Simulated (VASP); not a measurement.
# Si4Mo (P6/mmm) in VASP: single point with PBE

Aim: the single point of Si4Mo with PBE.

Program: VASP 6.6.1. These are calculated values, not measurements. Logs are shortened: lines on timing, memory, paths and dates and some standing lists are left out, and cuts for length are marked.

### Step 1. The cell of the first run

The structure is hexagonal, space group P6/mmm (No. 191). Conventional cell: a = 4.314 Å, b = 4.314 Å, c = 4.809 Å, α = 90.00°, β = 90.00°, γ = 120.00°. Within 3.1 Å of Si (site symmetry 3m) lie 5 Si at 2.38 to 2.49 Å and 3 Mo at 2.76 Å. Mo (site symmetry 6/mmm) has 12 Si at 2.76 Å within 3.6 Å.

The cell was generated, and may not be a known phase.

### Step 2. Single point, PBE

Input file INCAR:

```
SYSTEM = Si4Mo
  PREC = Accurate
  ENCUT = 500
  EDIFF = 1E-6
  ISMEAR = 0
  SIGMA = 0.2
  LREAL = .FALSE.
  LASPH = .TRUE.
  NELM = 120
  ALGO = Normal
  ISIF = 2
  LWAVE = .FALSE.
  LCHARG = .FALSE.
  GGA = PE
  NBANDS = 23
  GGA_COMPAT = .FALSE.
```

Input file KPOINTS:

```
Automatic mesh
0
G
  4 4 4
  0 0 0
```

Input file POSCAR:

```
Si4Mo
1.0
    4.3143584881      0.0000000000      0.0000000000
   -2.1571792440      3.7363440517      0.0000000000
    0.0000000000      0.0000000000      4.8088554310
Si Mo
4 1
Direct
    0.3333333333      0.6666666667      0.7470749384
    0.3333333333      0.6666666667      0.2529250616
    0.6666666667      0.3333333333      0.2529250616
    0.6666666667      0.3333333333      0.7470749384
    0.0000000000      0.0000000000      0.5000000000
```

Potentials or basis: VASP PAW PBE potentials, release 64 (Si, Mo_sv).

Command:

```console
> cat potpaw_PBE.64/Si/POTCAR potpaw_PBE.64/Mo_sv/POTCAR > POTCAR
> mpirun -np 1 vasp_std > vasp.out
```

OUTCAR:

```text
SYSTEM = Si4Mo
   PREC = Accurate
   ENCUT = 500
   EDIFF = 1E-6
   ISMEAR = 0
   LREAL = .FALSE.
   LASPH = .TRUE.
   NELM = 120
   ISIF = 2
   GGA = PE

 ion  position               nearest neighbor table
   1  0.333  0.667  0.747-   2 2.38   2 2.43   4 2.49   4 2.49   4 2.49   5 2.76   5 2.76   5 2.76

   2  0.333  0.667  0.253-   1 2.38   1 2.43   3 2.49   3 2.49   3 2.49   5 2.76   5 2.76   5 2.76

   3  0.667  0.333  0.253-   4 2.38   4 2.43   2 2.49   2 2.49   2 2.49   5 2.76   5 2.76   5 2.76

   4  0.667  0.333  0.747-   3 2.38   3 2.43   1 2.49   1 2.49   1 2.49   5 2.76   5 2.76   5 2.76

   5  0.000  0.000  0.500-   1 2.76   2 2.76   3 2.76   4 2.76   1 2.76   2 2.76   3 2.76   4 2.76
                             3 2.76   4 2.76   1 2.76   2 2.76

  LATTYP: Found a hexagonal cell.
 ALAT       =     4.3143584881
 C/A-ratio  =     1.1146165633

  Lattice vectors:

 A1 = (   4.3143584881,   0.0000000000,   0.0000000000)
 A2 = (  -2.1571792440,   3.7363440517,   0.0000000000)
 A3 = (   0.0000000000,   0.0000000000,   4.8088554310)

Analysis of symmetry for initial positions (statically):
=====================================================================
 Subroutine PRICEL returns:
 Original cell was already a primitive cell.

 Routine SETGRP: Setting up the symmetry group for a
 hexagonal supercell.

 Subroutine GETGRP returns: Found 24 space group operations
 (whereof 24 operations were pure point group operations)
 out of a pool of 24 trial point group operations.

The static configuration has the point symmetry D_6h.

Analysis of symmetry for dynamics (positions and initial velocities):
=====================================================================
 Subroutine PRICEL returns:
 Original cell was already a primitive cell.

 Routine SETGRP: Setting up the symmetry group for a
 hexagonal supercell.

 Subroutine GETGRP returns: Found 24 space group operations
 (whereof 24 operations were pure point group operations)
 out of a pool of 24 trial point group operations.

The dynamic configuration has the point symmetry D_6h.

 Subroutine INISYM returns: Found 24 space group operations
 (whereof 24 operations are pure point group operations),
 and found     1 'primitive' translations

----------------------------------------------------------------------------------------

                                     Primitive cell

  volume of cell :      77.5184

  direct lattice vectors                    reciprocal lattice vectors
     4.314358488  0.000000000  0.000000000     0.231784170  0.133820653  0.000000000
    -2.157179244  3.736344052  0.000000000     0.000000000  0.267641306  0.000000000
     0.000000000  0.000000000  4.808855431     0.000000000  0.000000000  0.207949691

  length of vectors
     4.314358488  4.314358488  4.808855431     0.267641306  0.267641306  0.207949691

  position of ions in fractional coordinates (direct lattice)
     0.333333333  0.666666667  0.747074938
     0.333333333  0.666666667  0.252925062
     0.666666667  0.333333333  0.252925062
     0.666666667  0.333333333  0.747074938
     0.000000000  0.000000000  0.500000000

  ion indices of the primitive-cell ions
   primitive index   ion index
                 1           1
                 2           2
                 3           3
                 4           4
                 5           5

----------------------------------------------------------------------------------------

 KPOINTS: Automatic mesh

Automatic generation of k-mesh.
 Grid dimensions read from file:
 generate k-points for:    4    4    4

 Generating k-lattice:

  Cartesian coordinates                     Fractional coordinates (reciprocal lattice)
     0.057946042  0.033455163  0.000000000     0.250000000  0.000000000  0.000000000
     0.000000000  0.066910326  0.000000000     0.000000000  0.250000000  0.000000000
     0.000000000  0.000000000  0.051987423     0.000000000  0.000000000  0.250000000

  Length of vectors
     0.066910326  0.066910326  0.051987423

  Shift w.r.t. Gamma in fractional coordinates (k-lattice)
     0.000000000  0.000000000  0.000000000

 Subroutine IBZKPT returns following result:
 ===========================================

 Found     12 irreducible k-points:

 Following reciprocal coordinates:
            Coordinates               Weight
  0.000000  0.000000  0.000000      1.000000
  0.250000  0.000000  0.000000      6.000000
  0.500000  0.000000  0.000000      3.000000
  0.250000  0.250000  0.000000      6.000000
  0.000000  0.000000  0.250000      2.000000
  0.250000  0.000000  0.250000     12.000000
  0.500000  0.000000  0.250000      6.000000
  0.250000  0.250000  0.250000     12.000000
  0.000000  0.000000  0.500000      1.000000
  0.250000  0.000000  0.500000      6.000000
  0.500000  0.000000  0.500000      3.000000
  0.250000  0.250000  0.500000      6.000000
   k-points           NKPTS =     12   k-points in BZ     NKDIM =     12   number of bands    NBANDS=     23
   number of dos      NEDOS =    301   number of ions     NIONS =      5
   total plane-waves  NPLWV =  36864
   dimension x,y,z NGX =    32 NGY =   32 NGZ =   36
   dimension x,y,z NGXF=    64 NGYF=   64 NGZF=   72
   ions per type =               4   1
   NGX,Y,Z   is equivalent  to a cutoff of  12.33, 12.33, 12.45 a.u.
   NGXF,Y,Z  is equivalent  to a cutoff of  24.66, 24.66, 24.89 a.u.
 SYSTEM =  Si4Mo
   PREC   = accura    normal or accurate (medium, high low for compatibility)
   ISTART =      0    job   : 0-new  1-cont  2-samecut
   ICHARG =      2    charge: 1-file 2-atom 10-const
   ISPIN  =      1    spin polarized calculation?
   LNONCOLLINEAR =      F non collinear calculations
   LSORBIT =      F    spin-orbit coupling
   LASPH  =      T    aspherical Exc in radial PAW
   ENCUT  =  500.0 eV  36.75 Ry    6.06 a.u.   7.87  7.87  8.77*2*pi/ulx,y,z
   NELM   =    120;   NELMIN=  2; NELMDL= -5     # of ELM steps
   EDIFF  = 0.1E-05   stopping-criterion for ELM
   LREAL  =      F    real-space projection
   EDIFFG = 0.1E-04   stopping-criterion for IOM
   NSW    =      0    number of steps for IOM
   IBRION =     -1    ionic relax: 0-MD 1-quasi-New 2-CG
   NFREE  =      0    steps in history (QN), initial steepest desc. (CG)
   ISIF   =      2    stress and relaxation
   ISYM   =      2    0-nonsym 1-usesym 2-fastsym
   POTIM  = 0.5000    time-step for ionic-motion
   TEBEG  =    0.0;   TEEND  =   0.0 temperature during run
   PSTRESS=    0.0 pullay stress
   NELECT =      30.0000    total number of electrons
   NUPDOWN=      -1.0000    fix difference up-down
   EMIN   =  10.00;   EMAX   =-10.00  energy-range for DOS
   EFERMI =   0.00;   METHOD = LEGACY
   ISMEAR =     0;   SIGMA  =   0.20  broadening in eV -4-tet -1-fermi 0-gaus
   EFERMI_NEDOS =   21; number of points for ismear=-14 and -15
   IALGO  =     38    algorithm
   IMIX   =      4    mixing-type and parameters
     AMIX     =   0.40;   BMIX     =  1.00
     AMIX_MAG =   1.60;   BMIX_MAG =  1.00
  volume/ion in A,a.u.               =      15.50       104.62
  Fermi-wavevector in a.u.,A,eV,Ry     =   1.193018  2.254477 19.365061  1.423292
  Thomas-Fermi vector in A             =   2.329042
   LORBIT       =      0    0 simple, 1 ext, 2 COOP (PROOUT), +10 PAW based schemes
   GGA     = PE    functional components
   LHFCALC =     F    Hartree Fock is set to
   AEXX    =    0.0000 exact exchange contribution
   IVDW    =     0    specifies the selected vdW correction
   LEPSILON=     F    determine dielectric tensor
   LRPA    =     F    only Hartree local field effects (RPA)
 non-spin polarized calculation
 Gauss-broadening in eV      SIGMA  =   0.20
  energy-cutoff  :      500.00
  volume of cell :       77.52
 maximum number of plane-waves:      1982
 NGX is ok and might be reduce to    32

 number of electron      30.0000001 magnetization

 Free energy of the ion-electron system (eV)
  ---------------------------------------------------
  ext. energy  EPLUGINS =         0.00000000
  ---------------------------------------------------
  free energy    TOTEN  =       -31.57466694 eV

  energy without entropy =      -31.52625144  energy(sigma->0) =      -31.55045919

 E-fermi :   9.3503     XC(G=0): -11.2335

 val. band max:        9.2961191030   @ k =   0.2500   0.0000   0.5000
 cond. band min:       9.3978139731   @ k =   0.2500   0.0000   0.5000
 fundamental gap:      0.1016948701
 Fermi energy:         9.3503406354

 k-point     1 :       0.0000    0.0000    0.0000
  band No.  band energies     occupation
      1     -51.2128      2.00000
      2     -25.3991      2.00000
      3     -25.3008      2.00000
      4     -25.3008      2.00000
      5      -3.7855      2.00000
      6       2.0543      2.00000
[... 15 lines left out ...]
     22      15.4575      0.00000
     23      16.4028      0.00000

 k-point     2 :       0.2500    0.0000    0.0000
  band No.  band energies     occupation
      1     -51.2126      2.00000
      2     -25.3979      2.00000
      3     -25.3104      2.00000
      4     -25.3031      2.00000
      5      -3.1606      2.00000
      6       1.2014      2.00000
[... 15 lines left out ...]
     22      14.5328      0.00000
     23      14.9652      0.00000

 k-point     3 :       0.5000    0.0000    0.0000
  band No.  band energies     occupation
      1     -51.2123      2.00000
      2     -25.3967      2.00000
      3     -25.3199      2.00000
      4     -25.3054      2.00000
      5      -1.8788      2.00000
      6      -0.7860      2.00000
[... 15 lines left out ...]
     22      15.2648      0.00000
     23      15.7679      0.00000

 k-point     4 :       0.2500    0.2500    0.0000
  band No.  band energies     occupation
      1     -51.2123      2.00000
      2     -25.3967      2.00000
      3     -25.3162      2.00000
      4     -25.3090      2.00000
      5      -2.0677      2.00000
      6      -0.3298      2.00000
[... 15 lines left out ...]
     22      14.8329      0.00000
     23      15.5560      0.00000

 k-point     5 :       0.0000    0.0000    0.2500
  band No.  band energies     occupation
      1     -51.2128      2.00000
      2     -25.3998      2.00000
      3     -25.3008      2.00000
      4     -25.3008      2.00000
      5      -3.4109      2.00000
      6      -0.1991      2.00000
[... 15 lines left out ...]
     22      14.6967      0.00000
     23      15.4867      0.00000

 k-point     6 :       0.2500    0.0000    0.2500
  band No.  band energies     occupation
      1     -51.2126      2.00000
      2     -25.3986      2.00000
      3     -25.3103      2.00000
      4     -25.3030      2.00000
      5      -2.7909      2.00000
      6       0.2698      2.00000
[... 15 lines left out ...]
     22      14.7394      0.00000
     23      14.9114      0.00000

 k-point     7 :       0.5000    0.0000    0.2500
  band No.  band energies     occupation
      1     -51.2123      2.00000
      2     -25.3974      2.00000
      3     -25.3198      2.00000
      4     -25.3053      2.00000
      5      -1.5316      2.00000
      6      -0.4365      2.00000
[... 15 lines left out ...]
     22      15.3155      0.00000
     23      16.0586      0.00000

 k-point     8 :       0.2500    0.2500    0.2500
  band No.  band energies     occupation
      1     -51.2123      2.00000
      2     -25.3974      2.00000
      3     -25.3161      2.00000
      4     -25.3089      2.00000
      5      -1.7115      2.00000
      6       0.0103      2.00000
[... 15 lines left out ...]
     22      14.5432      0.00000
     23      15.3598      0.00000

 k-point     9 :       0.0000    0.0000    0.5000
  band No.  band energies     occupation
      1     -51.2128      2.00000
      2     -25.4005      2.00000
      3     -25.3007      2.00000
      4     -25.3007      2.00000
      5      -2.6239      2.00000
      6      -1.7125      2.00000
[... 15 lines left out ...]
     22      14.4948      0.00000
     23      14.4948      0.00000

 k-point    10 :       0.2500    0.0000    0.5000
  band No.  band energies     occupation
      1     -51.2125      2.00000
      2     -25.3993      2.00000
      3     -25.3102      2.00000
      4     -25.3030      2.00000
      5      -1.9666      2.00000
      6      -1.2548      2.00000
[... 15 lines left out ...]
     22      14.5489      0.00000
     23      14.6114      0.00000

 k-point    11 :       0.5000    0.0000    0.5000
  band No.  band energies     occupation
      1     -51.2123      2.00000
      2     -25.3980      2.00000
      3     -25.3196      2.00000
      4     -25.3052      2.00000
      5      -0.5855      2.00000
      6      -0.4020      2.00000
[... 15 lines left out ...]
     22      15.4831      0.00000
     23      15.6026      0.00000

 k-point    12 :       0.2500    0.2500    0.5000
  band No.  band energies     occupation
      1     -51.2123      2.00000
      2     -25.3980      2.00000
      3     -25.3160      2.00000
      4     -25.3088      2.00000
      5      -0.8391      2.00000
      6      -0.4031      2.00000
[... 15 lines left out ...]
     22      13.6254      0.00000
     23      13.8652      0.00000

------------------------ aborting loop because EDIFF is reached ----------------------------------------

  FORCE on cell =-STRESS in cart. coord.  units (eV):
  Direction    XX          YY          ZZ          XY          YZ          ZX
  --------------------------------------------------------------------------------------
  -------------------------------------------------------------------------------------
  Total       -0.0602736     -0.0602736     -0.0056235     -0.0000000      0.0000000     -0.0000000
  in kB       -1.2457566     -1.2457566     -0.1162285     -0.0000000      0.0000000     -0.0000000
  external PRESSURE =      -0.8692472 kB  Pullay stress =       0.0000000 kB

 VOLUME and BASIS-vectors are now :
 -----------------------------------------------------------------------------
  energy-cutoff  :      500.00
  volume of cell :       77.52
      direct lattice vectors                 reciprocal lattice vectors
     4.314358488  0.000000000  0.000000000     0.231784170  0.133820653  0.000000000
    -2.157179244  3.736344052  0.000000000     0.000000000  0.267641306  0.000000000
     0.000000000  0.000000000  4.808855431     0.000000000  0.000000000  0.207949691

 POSITION                                       TOTAL-FORCE (eV/Angst)
 -----------------------------------------------------------------------------------
     -0.00000      2.49090      3.59258         0.000000      0.000000      0.026236
     -0.00000      2.49090      1.21628        -0.000000      0.000000     -0.026236
      2.15718      1.24545      1.21628        -0.000000     -0.000000     -0.026236
      2.15718      1.24545      3.59258         0.000000     -0.000000      0.026236
      0.00000      0.00000      2.40443        -0.000000      0.000000     -0.000000
 -----------------------------------------------------------------------------------
    total drift:                               -0.000000     -0.000000      0.000000

  FREE ENERGIE OF THE ION-ELECTRON SYSTEM (eV)
  ---------------------------------------------------
  free  energy   TOTEN  =       -31.5746669351 eV

  energy  without entropy=      -31.5262514414  energy(sigma->0) =      -31.55045919
```

It took 18 s on 1 thread of Intel Xeon 8481C, shared host; peak memory 0.19 GiB.

Results:

- Free energy: -31.5747 eV
- Pressure: -0.1 GPa
- Largest force: 0.026 eV/Å
- Band gap on the k mesh: 0.10 eV

Forces in eV/Å, atoms in the order of the input:
```
Si   0.000  0.000  0.026
Si   0.000  0.000 -0.026
Si   0.000  0.000 -0.026
Si   0.000  0.000  0.026
Mo   0.000  0.000  0.000
```

Caveat: the k points lie up to 0.42 Å⁻¹ apart. A k mesh can miss the band edges.
